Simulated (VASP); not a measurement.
# In2SiH2 (P4/mmm) in VASP: single point with PBE

Aim: the single point of In2SiH2 with PBE.

Everything below comes from runs of VASP 6.6.1. Logs are shortened: lines on timing, memory, paths and dates and some standing lists are left out, and cuts for length are marked.

## Step 1: The cell of the first run

Symmetry: P4/mmm, No. 123, tetragonal system. Conventional cell: a = 3.469 Å, b = 3.469 Å, c = 6.561 Å, α = 90.00°, β = 90.00°, γ = 90.00°. Within 3.0 Å of In (site symmetry 4mm) lie 4 H at 2.25 Å and 1 In at 2.87 Å. Si (site symmetry 4/mmm) has 8 In at 3.07 Å and 4 Si at 3.47 Å and 8 H at 3.71 Å within 4.0 Å. H (site symmetry mmm) has 4 In at 2.25 Å and 4 H at 2.45 Å within 3.0 Å.

## Step 2: Single point, PBE

INCAR

```
SYSTEM = In2SiH2
ALGO     = Normal         ! electronic algorithm
EDIFF    = 1E-6           ! SCF threshold, eV
ENCUT    = 500            ! plane-wave cutoff, eV
GGA      = PE             ! functional
GGA_COMPAT= .FALSE.      
ISIF     = 2              ! what is computed and relaxed
ISMEAR   = 0              ! smearing method
LASPH    = .TRUE.         ! aspherical terms in the spheres
LCHARG   = .FALSE.        ! write CHGCAR
LREAL    = .FALSE.        ! projectors in reciprocal space
LWAVE    = .FALSE.        ! write WAVECAR
NBANDS   = 24             ! bands
NELM     = 120            ! most SCF steps
PREC     = Accurate       ! precision mode
SIGMA    = 0.15           ! smearing width, eV
```

KPOINTS

```
k-points
0
G
  3 3 2
  0 0 0
```

POSCAR

```
In2SiH2
1.0
    3.4693303705      0.0000000000      0.0000000000
    0.0000000000      3.4693303705      0.0000000000
    0.0000000000      0.0000000000      6.5606006664
In Si H
2 1 2
Direct
    0.5000000000      0.5000000000      0.7190605711
    0.5000000000      0.5000000000      0.2809394289
    0.0000000000      0.0000000000      0.0000000000
    0.5000000000      0.0000000000      0.5000000000
    0.0000000000      0.5000000000      0.5000000000
```

Potentials or basis: VASP PAW PBE potentials, release 64 (In_d, Si, H).

On the command line:

```console
> cat potpaw_PBE.64/In_d/POTCAR potpaw_PBE.64/Si/POTCAR potpaw_PBE.64/H/POTCAR > POTCAR
> mpirun -np 1 vasp_std > vasp.out
```

OUTCAR:

```text
SYSTEM = In2SiH2
   EDIFF = 1E-6
   ENCUT = 500
   GGA = PE
   ISIF = 2
   ISMEAR = 0
   LASPH = .TRUE.
   LREAL = .FALSE.
   NELM = 120
   PREC = Accurate

 ion  position               nearest neighbor table
   1  0.500  0.500  0.719-   4 2.25   5 2.25   4 2.25   5 2.25   2 2.87   3 3.07   3 3.07   3 3.07
                             3 3.07   2 3.69
   2  0.500  0.500  0.281-   4 2.25   5 2.25   4 2.25   5 2.25   1 2.87   3 3.07   3 3.07   3 3.07
                             3 3.07   1 3.69
   3  0.000  0.000  0.000-   1 3.07   2 3.07   1 3.07   2 3.07   1 3.07   2 3.07   1 3.07   2 3.07

   4  0.500  0.000  0.500-   1 2.25   2 2.25   1 2.25   2 2.25
   5  0.000  0.500  0.500-   1 2.25   2 2.25   1 2.25   2 2.25

  LATTYP: Found a simple tetragonal cell.
 ALAT       =     3.4693303705
 C/A-ratio  =     1.8910279408

  Lattice vectors:

 A1 = (   3.4693303705,   0.0000000000,   0.0000000000)
 A2 = (   0.0000000000,   3.4693303705,   0.0000000000)
 A3 = (   0.0000000000,   0.0000000000,   6.5606006664)

Analysis of symmetry for initial positions (statically):
=====================================================================
 Subroutine PRICEL returns:
 Original cell was already a primitive cell.

 Routine SETGRP: Setting up the symmetry group for a
 simple tetragonal supercell.

 Subroutine GETGRP returns: Found 16 space group operations
 (whereof 16 operations were pure point group operations)
 out of a pool of 16 trial point group operations.

The static configuration has the point symmetry D_4h.

Analysis of symmetry for dynamics (positions and initial velocities):
=====================================================================
 Subroutine PRICEL returns:
 Original cell was already a primitive cell.

 Routine SETGRP: Setting up the symmetry group for a
 simple tetragonal supercell.

 Subroutine GETGRP returns: Found 16 space group operations
 (whereof 16 operations were pure point group operations)
 out of a pool of 16 trial point group operations.

The dynamic configuration has the point symmetry D_4h.

 Subroutine INISYM returns: Found 16 space group operations
 (whereof 16 operations are pure point group operations),
 and found     1 'primitive' translations

----------------------------------------------------------------------------------------

                                     Primitive cell

  volume of cell :      78.9651

  direct lattice vectors                    reciprocal lattice vectors
     3.469330370  0.000000000  0.000000000     0.288240062  0.000000000  0.000000000
     0.000000000  3.469330370  0.000000000     0.000000000  0.288240062  0.000000000
     0.000000000  0.000000000  6.560600666     0.000000000  0.000000000  0.152425068

  length of vectors
     3.469330370  3.469330370  6.560600666     0.288240062  0.288240062  0.152425068

  position of ions in fractional coordinates (direct lattice)
     0.500000000  0.500000000  0.719060571
     0.500000000  0.500000000  0.280939429
     0.000000000  0.000000000  0.000000000
     0.500000000  0.000000000  0.500000000
     0.000000000  0.500000000  0.500000000

  ion indices of the primitive-cell ions
   primitive index   ion index
                 1           1
                 2           2
                 3           3
                 4           4
                 5           5

----------------------------------------------------------------------------------------

 KPOINTS: k-points

Automatic generation of k-mesh.
 Grid dimensions read from file:
 generate k-points for:    3    3    2

 Generating k-lattice:

  Cartesian coordinates                     Fractional coordinates (reciprocal lattice)
     0.096080021  0.000000000  0.000000000     0.333333333  0.000000000  0.000000000
     0.000000000  0.096080021  0.000000000     0.000000000  0.333333333  0.000000000
     0.000000000  0.000000000  0.076212534     0.000000000  0.000000000  0.500000000

  Length of vectors
     0.096080021  0.096080021  0.076212534

  Shift w.r.t. Gamma in fractional coordinates (k-lattice)
     0.000000000  0.000000000  0.000000000

 Subroutine IBZKPT returns following result:
 ===========================================

 Found      6 irreducible k-points:

 Following reciprocal coordinates:
            Coordinates               Weight
  0.000000  0.000000  0.000000      1.000000
  0.333333  0.000000  0.000000      4.000000
  0.333333  0.333333  0.000000      4.000000
  0.000000  0.000000  0.500000      1.000000
  0.333333  0.000000  0.500000      4.000000
  0.333333  0.333333  0.500000      4.000000
   k-points           NKPTS =      6   k-points in BZ     NKDIM =      6   number of bands    NBANDS=     24
   number of dos      NEDOS =    301   number of ions     NIONS =      5
   total plane-waves  NPLWV =  37632
   dimension x,y,z NGX =    28 NGY =   28 NGZ =   48
   dimension x,y,z NGXF=    56 NGYF=   56 NGZF=   96
   ions per type =               2   1   2
   NGX,Y,Z   is equivalent  to a cutoff of  13.42, 13.42, 12.16 a.u.
   NGXF,Y,Z  is equivalent  to a cutoff of  26.83, 26.83, 24.33 a.u.
 SYSTEM =  In2SiH2
   PREC   = accura    normal or accurate (medium, high low for compatibility)
   ISTART =      0    job   : 0-new  1-cont  2-samecut
   ICHARG =      2    charge: 1-file 2-atom 10-const
   ISPIN  =      1    spin polarized calculation?
   LNONCOLLINEAR =      F non collinear calculations
   LSORBIT =      F    spin-orbit coupling
   LASPH  =      T    aspherical Exc in radial PAW
   ENCUT  =  500.0 eV  36.75 Ry    6.06 a.u.   6.33  6.33 11.96*2*pi/ulx,y,z
   NELM   =    120;   NELMIN=  2; NELMDL= -5     # of ELM steps
   EDIFF  = 0.1E-05   stopping-criterion for ELM
   LREAL  =      F    real-space projection
   EDIFFG = 0.1E-04   stopping-criterion for IOM
   NSW    =      0    number of steps for IOM
   IBRION =     -1    ionic relax: 0-MD 1-quasi-New 2-CG
   NFREE  =      0    steps in history (QN), initial steepest desc. (CG)
   ISIF   =      2    stress and relaxation
   ISYM   =      2    0-nonsym 1-usesym 2-fastsym
   POTIM  = 0.5000    time-step for ionic-motion
   TEBEG  =    0.0;   TEEND  =   0.0 temperature during run
   PSTRESS=    0.0 pullay stress
   NELECT =      32.0000    total number of electrons
   NUPDOWN=      -1.0000    fix difference up-down
   EMIN   =  10.00;   EMAX   =-10.00  energy-range for DOS
   EFERMI =   0.00;   METHOD = LEGACY
   ISMEAR =     0;   SIGMA  =   0.15  broadening in eV -4-tet -1-fermi 0-gaus
   EFERMI_NEDOS =   21; number of points for ismear=-14 and -15
   IALGO  =     38    algorithm
   IMIX   =      4    mixing-type and parameters
     AMIX     =   0.40;   BMIX     =  1.00
     AMIX_MAG =   1.60;   BMIX_MAG =  1.00
  volume/ion in A,a.u.               =      15.79       106.58
  Fermi-wavevector in a.u.,A,eV,Ry     =   1.211471  2.289349 19.968768  1.467663
  Thomas-Fermi vector in A             =   2.346986
   LORBIT       =      0    0 simple, 1 ext, 2 COOP (PROOUT), +10 PAW based schemes
   GGA     = PE    functional components
   LHFCALC =     F    Hartree Fock is set to
   AEXX    =    0.0000 exact exchange contribution
   IVDW    =     0    specifies the selected vdW correction
   LEPSILON=     F    determine dielectric tensor
   LRPA    =     F    only Hartree local field effects (RPA)
 non-spin polarized calculation
 Gauss-broadening in eV      SIGMA  =   0.15
  energy-cutoff  :      500.00
  volume of cell :       78.97
 maximum number of plane-waves:      2016
 NGX is ok and might be reduce to    28
   NGX = 13   NGY = 13   NGZ = 23

 number of electron      32.0000001 magnetization

 Free energy of the ion-electron system (eV)
  ---------------------------------------------------
  ext. energy  EPLUGINS =         0.00000000
  ---------------------------------------------------
  free energy    TOTEN  =       -14.78478624 eV

  energy without entropy =      -14.77209164  energy(sigma->0) =      -14.77843894

 E-fermi :   6.3323     XC(G=0): -10.0974

 val. band max:        6.0332204026   @ k =   0.3333   0.0000   0.0000
 cond. band min:       6.3416742050   @ k =   0.0000   0.0000   0.0000
 fundamental gap:      0.3084538024
 Fermi energy:         6.3322715087

 k-point     1 :       0.0000    0.0000    0.0000
  band No.  band energies     occupation
      1      -8.2439      2.00000
      2      -8.1441      2.00000
      3      -8.0612      2.00000
      4      -7.9653      2.00000
      5      -7.9653      2.00000
      6      -7.8290      2.00000
[... 16 lines left out ...]
     23      12.6966      0.00000
     24      12.6966      0.00000

 k-point     2 :       0.3333    0.0000    0.0000
  band No.  band energies     occupation
      1      -8.2155      2.00000
      2      -8.1281      2.00000
      3      -8.0024      2.00000
      4      -7.9644      2.00000
      5      -7.9546      2.00000
      6      -7.8894      2.00000
[... 16 lines left out ...]
     23      14.0866      0.00000
     24      14.6554      0.00000

 k-point     3 :       0.3333    0.3333    0.0000
  band No.  band energies     occupation
      1      -8.1704      2.00000
      2      -8.1075      2.00000
      3      -8.0957      2.00000
      4      -7.9826      2.00000
      5      -7.9352      2.00000
      6      -7.8467      2.00000
[... 16 lines left out ...]
     23      13.7667      0.00000
     24      14.1354      0.00000

 k-point     4 :       0.0000    0.0000    0.5000
  band No.  band energies     occupation
      1      -8.1770      2.00000
      2      -8.1376      2.00000
      3      -8.0678      2.00000
      4      -7.9388      2.00000
      5      -7.9388      2.00000
      6      -7.8263      2.00000
[... 16 lines left out ...]
     23      15.3504      0.00000
     24      15.8872      0.00000

 k-point     5 :       0.3333    0.0000    0.5000
  band No.  band energies     occupation
      1      -8.1551      2.00000
      2      -8.0731      2.00000
      3      -7.9852      2.00000
      4      -7.9725      2.00000
      5      -7.9303      2.00000
      6      -7.8848      2.00000
[... 16 lines left out ...]
     23      13.7849      0.00000
     24      15.2440      0.00000

 k-point     6 :       0.3333    0.3333    0.5000
  band No.  band energies     occupation
      1      -8.0999      2.00000
      2      -8.0594      2.00000
      3      -8.0578      2.00000
      4      -7.9678      2.00000
      5      -7.9532      2.00000
      6      -7.8437      2.00000
[... 16 lines left out ...]
     23      12.5288      0.00000
     24      13.4952      0.00000

------------------------ aborting loop because EDIFF is reached ----------------------------------------

  FORCE on cell =-STRESS in cart. coord.  units (eV):
  Direction    XX          YY          ZZ          XY          YZ          ZX
  --------------------------------------------------------------------------------------
  -------------------------------------------------------------------------------------
  Total       -0.0765642     -0.0765642      0.2658881      0.0000000      0.0000000      0.0000000
  in kB       -1.5534653     -1.5534653      5.3947911      0.0000000      0.0000000      0.0000000
  external PRESSURE =       0.7626201 kB  Pullay stress =       0.0000000 kB

 VOLUME and BASIS-vectors are now :
 -----------------------------------------------------------------------------
  energy-cutoff  :      500.00
  volume of cell :       78.97
      direct lattice vectors                 reciprocal lattice vectors
     3.469330370  0.000000000  0.000000000     0.288240062  0.000000000  0.000000000
     0.000000000  3.469330370  0.000000000     0.000000000  0.288240062  0.000000000
     0.000000000  0.000000000  6.560600666     0.000000000  0.000000000  0.152425068

 POSITION                                       TOTAL-FORCE (eV/Angst)
 -----------------------------------------------------------------------------------
      1.73467      1.73467      4.71747         0.000000      0.000000      0.019195
      1.73467      1.73467      1.84313        -0.000000      0.000000     -0.019195
      0.00000      0.00000      0.00000        -0.000000     -0.000000      0.000000
      1.73467      0.00000      3.28030        -0.000000     -0.000000      0.000000
      0.00000      1.73467      3.28030        -0.000000     -0.000000      0.000000
 -----------------------------------------------------------------------------------
    total drift:                                0.000000      0.000000      0.000000

  FREE ENERGIE OF THE ION-ELECTRON SYSTEM (eV)
  ---------------------------------------------------
  free  energy   TOTEN  =       -14.7847862408 eV

  energy  without entropy=      -14.7720916398  energy(sigma->0) =      -14.77843894
```

Wall time 25 s (1 thread of Intel Xeon 8259CL, shared host); peak memory 0.19 GiB.

What came out:

* Free energy: -14.7848 eV
* Pressure: 0.1 GPa
* Largest force: 0.019 eV/Å
* Band gap on the k mesh: zero (band 16 reaches 7.90 eV, above the bottom of band 17 at 5.95 eV)

Forces in eV/Å, atoms in the order of the input:
```
In   0.000  0.000  0.019
In   0.000  0.000 -0.019
Si   0.000  0.000  0.000
H    0.000  0.000  0.000
H    0.000  0.000  0.000
```

Stress tensor (GPa, compression positive):
```
-0.16  0.00  0.00
 0.00 -0.16  0.00
 0.00  0.00  0.54
```

Levels at points of the mesh, in eV from the Fermi level:
| k point | band 11 | band 12 | band 13 | band 14 | band 15 | band 16 | band 17 | band 18 | band 19 | band 20 |
| --- | --- | --- | --- | --- | --- | --- | --- | --- | --- | --- |
| (0.00, 0.00, 0.00) | -10.52 | -7.66 | -6.01 | 0.01 | 1.33 | 1.33 | 2.15 | 3.04 | 5.23 | 5.54 |
| (0.00, 0.00, 0.50) | -9.87 | -9.42 | -3.03 | -1.71 | 0.01 | 1.57 | 1.57 | 4.01 | 4.36 | 4.36 |

Caveat: the k points lie up to 0.60 Å⁻¹ apart; spin-orbit coupling is left out, which moves the levels of the heavy elements.
